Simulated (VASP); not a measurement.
# SmHg2Pt2 (P1) in VASP: single point with PBE

Aim: the single point of SmHg2Pt2 with PBE.

Program: VASP 6.6.1. These are calculated values, not measurements. Logs are shortened: lines on timing, memory, paths and dates and some standing lists are left out, and cuts for length are marked.

### Step 1. The cell of the first run

The typed cell holds 5 atoms: a = 4.498 Å, b = 4.527 Å, c = 6.044 Å, α = 68.72°, β = 68.67°, γ = 90.48°.

### Step 2. Single point, PBE

The input, INCAR:

```
SYSTEM = SmHg2Pt2
ALGO = Normal
EDIFF = 1E-6
ENCUT = 600
GGA = PE
GGA_COMPAT = .FALSE.
ISIF = 2
ISMEAR = -1
LASPH = .TRUE.
LCHARG = .TRUE.
LELF = .TRUE.
LMAXMIX = 6
LREAL = .FALSE.
LVHAR = .TRUE.
LWAVE = .FALSE.
NBANDS = 38
NELM = 200
PREC = Accurate
SIGMA = 0.1
```

The input, KPOINTS:

```
Automatic mesh
0
Gamma
  4 4 4
  0 0.5 0
```

The input, POSCAR:

```
SmHg2Pt2
1.0
   -0.0190700000      4.4982910000      0.0136390000
    4.5264920000     -0.0190700000      0.0221450000
    2.2281860000      2.2238900000     -5.1597160000
Hg Sm Pt
2 1 2
Direct
    0.3790520000      0.3815930000      0.2529730000
    0.6046190000      0.6125060000      0.7612420000
    0.9945630000      0.0001140000      0.0026300000
    0.7515980000      0.2524010000      0.4966340000
    0.2493360000      0.7564600000      0.5042770000
```

Potentials or basis: VASP PAW PBE potentials, release 64 (Hg, Sm, Pt).

Run with:

```sh
cat potpaw_PBE.64/Hg/POTCAR potpaw_PBE.64/Sm/POTCAR potpaw_PBE.64/Pt/POTCAR > POTCAR
mpirun -np 1 vasp_std > vasp.out
```

OUTCAR:

```text
SYSTEM = SmHg2Pt2
   EDIFF = 1E-6
   ENCUT = 600
   GGA = PE
   ISIF = 2
   ISMEAR = -1
   LASPH = .TRUE.
   LREAL = .FALSE.
   NELM = 200
   PREC = Accurate

 ion  position               nearest neighbor table
   1  0.379  0.382  0.253-   2 2.55   4 2.55   5 2.60   4 2.61   5 2.62   3 3.40   3 3.44   3 3.47
                             3 3.47
   2  0.605  0.613  0.761-   5 2.55   1 2.55   4 2.61   5 2.68   4 2.69   3 3.37   3 3.43   3 3.45
                             3 3.46
   3  0.995  0.000  0.003-   2 3.37   5 3.39   4 3.40   1 3.40   5 3.43   2 3.43   4 3.43   4 3.43
                             5 3.44   1 3.44   2 3.45   2 3.46   1 3.47   1 3.47   5 3.47   4 3.48
   4  0.752  0.252  0.497-   1 2.55   2 2.61   1 2.61   2 2.69   5 3.15   5 3.18   5 3.21   5 3.22
                             3 3.40   3 3.43   3 3.43   3 3.48
   5  0.249  0.756  0.504-   2 2.55   1 2.60   1 2.62   2 2.68   4 3.15   4 3.18   4 3.21   4 3.22
                             3 3.39   3 3.43   3 3.44   3 3.47

  LATTYP: Found a triclinic cell.
 ALAT       =     6.0816660048
 B/A-ratio  =     0.7396578660
 C/A-ratio  =     0.7443003835
 COS(alpha) =     0.0084372392
 COS(beta)  =     0.3669194974
 COS(gamma) =     0.3781172091

  Lattice vectors:

 A1 = (  -2.2472560000,   2.2744010000,   5.1733550000)
 A2 = (  -0.0190700000,   4.4982910000,   0.0136390000)
 A3 = (  -4.5264920000,   0.0190700000,  -0.0221450000)

Analysis of symmetry for initial positions (statically):
=====================================================================
 Subroutine PRICEL returns:
 Original cell was already a primitive cell.

 Routine SETGRP: Setting up the symmetry group for a
 triclinic supercell.

 Subroutine GETGRP returns: Found  1 space group operations
 (whereof  1 operations were pure point group operations)
 out of a pool of  2 trial point group operations.

The static configuration has the point symmetry C_1 .

Analysis of symmetry for dynamics (positions and initial velocities):
=====================================================================
 Subroutine PRICEL returns:
 Original cell was already a primitive cell.

 Routine SETGRP: Setting up the symmetry group for a
 triclinic supercell.

 Subroutine GETGRP returns: Found  1 space group operations
 (whereof  1 operations were pure point group operations)
 out of a pool of  2 trial point group operations.

The dynamic configuration has the point symmetry C_1 .

 Subroutine INISYM returns: Found  1 space group operations
 (whereof  1 operations are pure point group operations),
 and found     1 'primitive' translations

----------------------------------------------------------------------------------------

                                     Primitive cell

  volume of cell :     105.4183

  direct lattice vectors                    reciprocal lattice vectors
    -0.019070000  4.498291000  0.013639000     0.000466216  0.222017873  0.095893290
     4.526492000 -0.019070000  0.022145000     0.220457228  0.000645102  0.095480903
     2.228186000  2.223890000 -5.159716000     0.000947413  0.000589642 -0.193145841

  length of vectors
     4.498352099  4.526586340  6.044267431     0.241842256  0.240246557  0.193149065

  position of ions in fractional coordinates (direct lattice)
     0.379052000  0.381593000  0.252973000
     0.604619000  0.612506000  0.761242000
     0.994563000  0.000114000  0.002630000
     0.751598000  0.252401000  0.496634000
     0.249336000  0.756460000  0.504277000

  ion indices of the primitive-cell ions
   primitive index   ion index
                 1           1
                 2           2
                 3           3
                 4           4
                 5           5

----------------------------------------------------------------------------------------

 KPOINTS: Automatic mesh

Automatic generation of k-mesh.
 Grid dimensions read from file:
 generate k-points for:    4    4    4

 Generating k-lattice:

  Cartesian coordinates                     Fractional coordinates (reciprocal lattice)
     0.000116554  0.055504468  0.023973323     0.250000000 -0.000000000  0.000000000
     0.055114307  0.000161275  0.023870226     0.000000000  0.250000000  0.000000000
     0.000236853  0.000147411 -0.048286460     0.000000000  0.000000000  0.250000000

  Length of vectors
     0.060460564  0.060061639  0.048287266

  Shift w.r.t. Gamma in fractional coordinates (k-lattice)
     0.000000000  0.500000000  0.000000000

 Subroutine IBZKPT returns following result:
 ===========================================

 Found     32 irreducible k-points:

 Following reciprocal coordinates:
            Coordinates               Weight
  0.000000  0.125000  0.000000      2.000000
  0.250000  0.125000  0.000000      2.000000
  0.500000  0.125000  0.000000      2.000000
 -0.250000  0.125000 -0.000000      2.000000
  0.000000  0.375000  0.000000      2.000000
  0.250000  0.375000  0.000000      2.000000
[... 16 lines left out ...]
  0.500000 -0.125000  0.250000      2.000000
 -0.250000 -0.125000  0.250000      2.000000
 [... further k-points ...]
   k-points           NKPTS =     32   k-points in BZ     NKDIM =     32   number of bands    NBANDS=     38
   number of dos      NEDOS =    301   number of ions     NIONS =      5
   total plane-waves  NPLWV =  62208
   dimension x,y,z NGX =    36 NGY =   36 NGZ =   48
   dimension x,y,z NGXF=    72 NGYF=   72 NGZF=   96
   ions per type =               2   1   2
   NGX,Y,Z   is equivalent  to a cutoff of  13.30, 13.22, 13.20 a.u.
   NGXF,Y,Z  is equivalent  to a cutoff of  26.61, 26.44, 26.40 a.u.
 SYSTEM =  SmHg2Pt2
   PREC   = accura    normal or accurate (medium, high low for compatibility)
   ISTART =      0    job   : 0-new  1-cont  2-samecut
   ICHARG =      2    charge: 1-file 2-atom 10-const
   ISPIN  =      1    spin polarized calculation?
   LNONCOLLINEAR =      F non collinear calculations
   LSORBIT =      F    spin-orbit coupling
   LASPH  =      T    aspherical Exc in radial PAW
   ENCUT  =  600.0 eV  44.10 Ry    6.64 a.u.   8.98  9.04 12.07*2*pi/ulx,y,z
   NELM   =    200;   NELMIN=  2; NELMDL= -5     # of ELM steps
   EDIFF  = 0.1E-05   stopping-criterion for ELM
   LREAL  =      F    real-space projection
   EDIFFG = 0.1E-04   stopping-criterion for IOM
   NSW    =      0    number of steps for IOM
   IBRION =     -1    ionic relax: 0-MD 1-quasi-New 2-CG
   NFREE  =      0    steps in history (QN), initial steepest desc. (CG)
   ISIF   =      2    stress and relaxation
   ISYM   =      2    0-nonsym 1-usesym 2-fastsym
   POTIM  = 0.5000    time-step for ionic-motion
   TEBEG  =    0.0;   TEEND  =   0.0 temperature during run
   PSTRESS=    0.0 pullay stress
   NELECT =      60.0000    total number of electrons
   NUPDOWN=      -1.0000    fix difference up-down
   EMIN   =  10.00;   EMAX   =-10.00  energy-range for DOS
   EFERMI =   0.00;   METHOD = LEGACY
   ISMEAR =    -1;   SIGMA  =   0.10  broadening in eV -4-tet -1-fermi 0-gaus
   EFERMI_NEDOS =   21; number of points for ismear=-14 and -15
   IALGO  =     38    algorithm
   IMIX   =      4    mixing-type and parameters
     AMIX     =   0.40;   BMIX     =  1.00
     AMIX_MAG =   1.60;   BMIX_MAG =  1.00
  volume/ion in A,a.u.               =      21.08       142.28
  Fermi-wavevector in a.u.,A,eV,Ry     =   1.356708  2.563807 25.043669  1.840658
  Thomas-Fermi vector in A             =   2.483689
   LORBIT       =      0    0 simple, 1 ext, 2 COOP (PROOUT), +10 PAW based schemes
   GGA     = PE    functional components
   LHFCALC =     F    Hartree Fock is set to
   AEXX    =    0.0000 exact exchange contribution
   IVDW    =     0    specifies the selected vdW correction
   LEPSILON=     F    determine dielectric tensor
   LRPA    =     F    only Hartree local field effects (RPA)
 non-spin polarized calculation
  energy-cutoff  :      600.00
  volume of cell :      105.42
 maximum number of plane-waves:      3534
   NGX = 17   NGY = 19   NGZ = 25

 number of electron      59.9999998 magnetization

 Free energy of the ion-electron system (eV)
  ---------------------------------------------------
  ext. energy  EPLUGINS =         0.00000000
  ---------------------------------------------------
  free energy    TOTEN  =       -17.89595284 eV

  energy without entropy =      -16.97256467  energy(sigma->0) =      -17.43425875

 E-fermi :   5.7174     XC(G=0): -11.5416

 val. band max:        5.7172519220   @ k =  -0.0000  -0.1250   0.2500
 cond. band min:       5.7232515626   @ k =   0.2500   0.1250   0.0000
 fundamental gap:      0.0059996406
 Fermi energy:         5.7173829787

 k-point     1 :       0.0000    0.1250    0.0000
  band No.  band energies     occupation
      1     -34.0384      2.00000
      2     -13.7744      2.00000
      3     -13.7681      2.00000
      4     -13.7252      2.00000
      5      -3.5752      2.00000
      6      -2.6785      2.00000
[... 30 lines left out ...]
     37       6.7283      0.00008
     38       8.8268      0.00000

 k-point     2 :       0.2500    0.1250    0.0000
  band No.  band energies     occupation
      1     -34.0373      2.00000
      2     -13.8137      2.00000
      3     -13.7670      2.00000
      4     -13.7238      2.00000
      5      -3.2843      2.00000
      6      -2.6264      2.00000
[... 30 lines left out ...]
     37       7.3452      0.00000
     38       8.3279      0.00000

 k-point     3 :       0.5000    0.1250    0.0000
  band No.  band energies     occupation
      1     -34.0362      2.00000
      2     -13.8532      2.00000
      3     -13.7646      2.00000
      4     -13.7201      2.00000
      5      -3.1474      2.00000
      6      -2.8022      2.00000
[... 30 lines left out ...]
     37       8.2839      0.00000
[... 781 lines left out ...]
 k-point    23 :       0.5000   -0.1250    0.2500
  band No.  band energies     occupation
      1     -34.0362      2.00000
      2     -13.8527      2.00000
      3     -13.7646      2.00000
      4     -13.7205      2.00000
      5      -3.1456      2.00000
      6      -2.7957      2.00000
[... 30 lines left out ...]
     37       7.6902      0.00000
     38       8.3749      0.00000

 k-point    24 :      -0.2500   -0.1250    0.2500
  band No.  band energies     occupation
      1     -34.0372      2.00000
      2     -13.8122      2.00000
      3     -13.7665      2.00000
      4     -13.7311      2.00000
      5      -3.1599      2.00000
      6      -2.6479      2.00000
[... 30 lines left out ...]
     37       8.7448      0.00000
     38       8.9478      0.00000

 [... further k-points ...]

------------------------ aborting loop because EDIFF is reached ----------------------------------------

  FORCE on cell =-STRESS in cart. coord.  units (eV):
  Direction    XX          YY          ZZ          XY          YZ          ZX
  --------------------------------------------------------------------------------------
  -------------------------------------------------------------------------------------
  Total        7.0239880      8.9597910     10.1396133     -0.2533309     -1.9602664     -0.8248570
  in kB      106.7525247    136.1733984    154.1046659     -3.8501930    -29.7926738    -12.5364059
  external PRESSURE =     132.3435297 kB  Pullay stress =       0.0000000 kB

 VOLUME and BASIS-vectors are now :
 -----------------------------------------------------------------------------
  energy-cutoff  :      600.00
  volume of cell :      105.42
      direct lattice vectors                 reciprocal lattice vectors
    -0.019070000  4.498291000  0.013639000     0.000466216  0.222017873  0.095893290
     4.526492000 -0.019070000  0.022145000     0.220457228  0.000645102  0.095480903
     2.228186000  2.223890000 -5.159716000     0.000947413  0.000589642 -0.193145841

 POSITION                                       TOTAL-FORCE (eV/Angst)
 -----------------------------------------------------------------------------------
      2.28372      2.26039     -1.29165        -0.058862     -0.438111      0.567257
      4.45716      4.40099     -3.90598         0.385081      0.895721     -0.127327
     -0.01259      4.47968     -0.00000        -0.013915     -0.012034     -0.037085
      2.23475      4.48055     -2.54665        -0.580061      0.590955     -0.405372
      4.54298      2.22862     -2.58177         0.267757     -1.036531      0.002528
 -----------------------------------------------------------------------------------
    total drift:                               -0.000026      0.000071      0.000201

  FREE ENERGIE OF THE ION-ELECTRON SYSTEM (eV)
  ---------------------------------------------------
  free  energy   TOTEN  =       -17.8959528397 eV

  energy  without entropy=      -16.9725646686  energy(sigma->0) =      -17.43425875
```

Run time: 4.3 min. Hardware: 1 thread of Intel Xeon (Emerald Rapids), shared host; peak memory 0.36 GiB.

Results:

| Property | Result |
| --- | --- |
| Free energy | -17.8960 eV |
| Pressure | 13.2 GPa |
| Largest force | 1.071 eV/Å |
| Band gap on the k mesh | zero (bands 30 and 31 overlap by 0.01 eV) |

Forces on the atoms (eV/Å):
```
Hg  -0.059 -0.438  0.567
Hg   0.385  0.896 -0.127
Sm  -0.014 -0.012 -0.037
Pt  -0.580  0.591 -0.405
Pt   0.268 -1.037  0.003
```

Stress tensor (GPa, compression positive):
```
10.68 -0.39 -1.25
-0.39 13.62 -2.98
-1.25 -2.98 15.41
```

Levels at points of the mesh, in eV from the Fermi level:
```
           k point  band 27  band 28  band 29  band 30  band 31  band 32
(0.00, 0.12, 0.00)    -0.25    -0.08    -0.02     0.05     0.06     0.07
```

Caveat: the k points lie up to 0.38 Å⁻¹ apart; spin-orbit coupling is left out, which moves the levels of the heavy elements; semilocal functionals describe open f shells poorly, which spoils levels, moments and volumes; forces of over 1 eV/Å act on the atoms, so gaps and moduli don't describe the material at rest. Spin polarisation is off, so any magnetic state and its effect on volume and gap are missing.
